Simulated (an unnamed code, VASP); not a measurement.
# Two plane-wave programs on CaF2

File INCAR:

```
SYSTEM = CaF2
  PREC = Accurate
  ENCUT = 600
  EDIFF = 1E-6
  ISMEAR = 0
  SIGMA = 0.01
  LREAL = .FALSE.
  LASPH = .TRUE.
  NELM = 120
  ALGO = Normal
  ISIF = 2
  LWAVE = .FALSE.
  LCHARG = .FALSE.
  GGA = PE
  NBANDS = 19
  GGA_COMPAT = .FALSE.
```

KPOINTS

```
Automatic mesh
0
G
  8 8 8
  0 0 0
```

The input POSCAR:

```
CaF2
1.0
    0.0000000000      2.7195929726      2.7195929726
    2.7195929726      0.0000000000      2.7195929726
    2.7195929726      2.7195929726      0.0000000000
Ca F
1 2
Direct
    0.0000000000      0.0000000000      0.0000000000
    0.2500000000      0.2500000000      0.2500000000
    0.7500000000      0.7500000000      0.7500000000
```

Input for the unnamed code:

```yaml
crystal:
  lattice:
    - [0.0, 2.7195929726, 2.7195929726]
    - [2.7195929726, 0.0, 2.7195929726]
    - [2.7195929726, 2.7195929726, 0.0]
  atoms:
    - { symbol: Ca, position: [0.0, 0.0, 0.0] }
    - { symbol: F, position: [0.25, 0.25, 0.25] }
    - { symbol: F, position: [0.75, 0.75, 0.75] }
kpoints:
  mp_grid: { grid: [8, 8, 8] }
  band_path:
    path:
      - [0.0, 0.0, 0.0]
      - [0.5, 0.0, 0.5]
      - [0.625, 0.25, 0.625]
      - [0.375, 0.375, 0.75]
      - [0.5, 0.5, 0.5]
      - [0.5, 0.25, 0.75]
      - [0.0, 0.5, 0.5]
    npoints: 1
hamiltonian:
  xc: pbe
scf:
  occupations: { method: fixed }
  n_extra_bands: 4
output:
  forces: true
  stress: true
  eigenvalues: true
```

Alike in both runs: task single point; functional PBE; k mesh 8 × 8 × 8; no spin polarisation.

|  | VASP | unnamed code |
| --- | --- | --- |
| version | VASP 6.6.1 | unnamed code |
| potentials or method | VASP PAW PBE potentials, release 64 (Ca_sv, F) | plane waves, PAW |
| plane-wave cutoff (eV) | 600 | 420 |
| occupations | gaussian, width 0.01 eV | fixed |
| valence electrons in the cell | 24 | 24 |

The unnamed code gave:

```
gap on the k mesh at the Fermi level (eV) : 7.38
pressure (GPa)                            : 3.3
```

Task: Which values does VASP return?

Result: gap on the k mesh at the Fermi level (eV): 7.36; pressure (GPa): 3.6.

How long it took:

- unnamed code: 1.2 s of wall time on 2 threads of an Intel Xeon Platinum 8259CL (Skylake/Cascade Lake), started by `dft run input.yaml --threads 2 --pin off --max-ram 3686MiB --backend cpu --events-out ev --progress --plain --runs-dir out`.

Each time is that of a single run on a shared host, so it is rough. A time includes anything else that the run computed. The unnamed code was a development build.
